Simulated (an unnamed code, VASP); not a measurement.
# YRe3 in VASP and in the unnamed code

Contents of INCAR:

```
SYSTEM = YRe3
PREC = Accurate
ENCUT = 520
EDIFF = 1E-6
ISMEAR = 0
SIGMA = 0.05
LREAL = .False.
LASPH = .True.
NELM = 60
ALGO = Fast
ISIF = 2
LWAVE = .False.
LCHARG = .False.
GGA = PE
NBANDS = 24
```

File KPOINTS:

```
Automatic mesh
0
Gamma
  8 8 8
  0 0 0
```

The input POSCAR:

```
YRe3
1.0
    4.0589588299     -0.0079687318     -0.0087807148
   -0.0079687318      4.1516938583     -0.0478673130
   -0.0087807148     -0.0478673130      4.0501506277
Y Re
1 3
Direct
    0.0202808611     -0.0095966970      0.0119680449
   -0.0597192530      0.5124851860      0.5090136819
    0.5488587201      0.5008956854     -0.0435771557
    0.4905796718     -0.0037841744      0.5225954290
```

Input for the unnamed code:

```yaml
crystal:
  lattice:
    - [4.0589588299, -0.0079687318, -0.0087807148]
    - [-0.0079687318, 4.1516938583, -0.047867313]
    - [-0.0087807148, -0.047867313, 4.0501506277]
  atoms:
    - { symbol: "Y", position: [0.0202808611, -0.009596697, 0.0119680449] }
    - { symbol: Re, position: [-0.059719253, 0.512485186, 0.5090136819] }
    - { symbol: Re, position: [0.5488587201, 0.5008956854, -0.0435771557] }
    - { symbol: Re, position: [0.4905796718, -0.0037841744, 0.522595429] }
basis:
  ecutwfc: 420
  ecutrho_ratio: 4
kpoints:
  mp_grid: { grid: [8, 8, 8] }
hamiltonian:
  xc: pbe
scf:
  occupations: { method: gaussian, width: 0.05 }
output:
  forces: true
  stress: true
  eigenvalues: true
```

Change from the starting cell: all atoms moved at random (sigma 0.1 Å), cell strained at random (1 %).

Alike in both runs: task single point; functional PBE; k mesh 8 × 8 × 8; occupations gaussian, width 0.05 eV; no spin polarisation.

|  | VASP | unnamed code |
| --- | --- | --- |
| version | VASP 6.6.1 | unnamed code |
| potentials or method | VASP PAW PBE potentials, release 64 (Y_sv, Re) | scalar-relativistic, plane waves, PAW |
| plane-wave cutoff (eV) | 520 | 420 |
| valence electrons in the cell | 32 | 56 |

|  | VASP | unnamed code | unnamed code less VASP |
| --- | --- | --- | --- |
| gap on the k mesh at the Fermi level (eV) | none | none | - |
| pressure (GPa) | 12.4 | 13.0 | +0.58 |
| traceless stress, the component that is largest in VASP (GPa) | 4.12 | 3.78 | -0.338 |
| rms of the force components (eV/Å) | 0.552 | 0.565 | +0.0128 |

Atom by atom the forces differ by 0.077 eV/Å (rms over components). A gap of «none» marks a metal or a gap that the smearing closes. VASP's potentials hold 32 valence electrons a cell and the unnamed code's 56, so a difference there can come from the potentials and not from the codes.

Neither program's run includes spin-orbit coupling.

Cost of the runs:

- unnamed code: 23 s of wall time on 2 threads of an Arm Neoverse V2, started by `dft run input.yaml --threads 2 --pin off --max-ram 2662MiB --backend cpu --events-out ev --progress --plain --runs-dir out`.

Each time is that of a single run on a shared host, so it is rough. A run may also have computed things that aren't shown. The unnamed code was a development build. These times show the scale of the cost.
